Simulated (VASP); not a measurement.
Input of a VASP 6.6.1 run:

POSCAR

```
WSe2
1.0
    3.3152446986      0.0000000000      0.0000000000
   -1.6576223493      2.8710861288      0.0000000000
    0.0000000000      0.0000000000     13.7138032928
W Se
2 4
Direct
    0.3333333333      0.6666666667      0.2500000000
    0.6666666667      0.3333333333      0.7500000000
    0.3333333333      0.6666666667      0.6288435423
    0.6666666667      0.3333333333      0.1288435423
    0.3333333333      0.6666666667      0.8711564577
    0.6666666667      0.3333333333      0.3711564577
```

Contents of INCAR.step1:

```
  ALGO = Normal
  EDIFF = 1E-5
  ENCUT = 550
  GGA = PE
  GGA_COMPAT = False
  ISMEAR = 0
  LASPH = True
  LCHARG = False
  LREAL = False
  LWAVE = True
  NBANDS = 35
  NELM = 120
  PREC = Accurate
  SIGMA = 0.01
```

The input INCAR.step2:

```
  ALGO = Normal
  EDIFF = 1E-6
  ENCUT = 550
  GGA_COMPAT = False
  ISIF = 2
  ISMEAR = 0
  ISTART = 1
  LASPH = True
  LCHARG = True
  LELF = True
  LMIXTAU = True
  LREAL = False
  LVHAR = True
  LWAVE = False
  METAGGA = R2SCAN
  NBANDS = 35
  NELM = 120
  PREC = Accurate
  SIGMA = 0.01
```

KPOINTS

```
k-points
0
Gamma
  6 6 2
```

Potentials or basis: VASP PAW PBE potentials, release 64 (W_sv, Se).

Launch:

```console
$ cat potpaw_PBE.64/W_sv/POTCAR potpaw_PBE.64/Se/POTCAR > POTCAR
$ cp INCAR.step1 INCAR
$ mpirun -np 1 vasp_std > vasp.out
$ cp INCAR.step2 INCAR
$ mpirun -np 1 vasp_std > vasp.out
```

(1) What does it give for the band gap on the k mesh?

(2) What does it give for the largest force?

## Answers

(1) 1.34 eV (least direct gap 1.58 eV).

(2) 0.049 eV/Å.

Caveat: the PAW data sets were made with another functional, which shifts forces and pressure a little; spin-orbit coupling is left out, which moves the levels of the heavy elements.

**What was measured.**

From “Time-resolved XUV ARPES with tunable 24–33 eV laser pulses at 30 meV resolution”, 2019, pmc:6684652, for a bulk crystal of WSe2: band gap 1.3 eV (indirect).

Measured gap of WSe2: 1.3 eV (indirect; “Time-resolved XUV ARPES with tunable 24–33 eV laser pulses at 30 meV resolution”, 2019, pmc:6684652). This calculation gives 1.34 eV (+0.04 eV). Spin-orbit coupling on Se, W is left out. The value is that of r2SCAN on a finite k mesh, which can miss the band edges, without temperature or zero-point motion.

The r2SCAN single point behind this (6 atoms in its input) took 3.5 min of wall time on one MPI rank of Intel Xeon (Emerald Rapids). The host was shared with other jobs, which can slow a run.
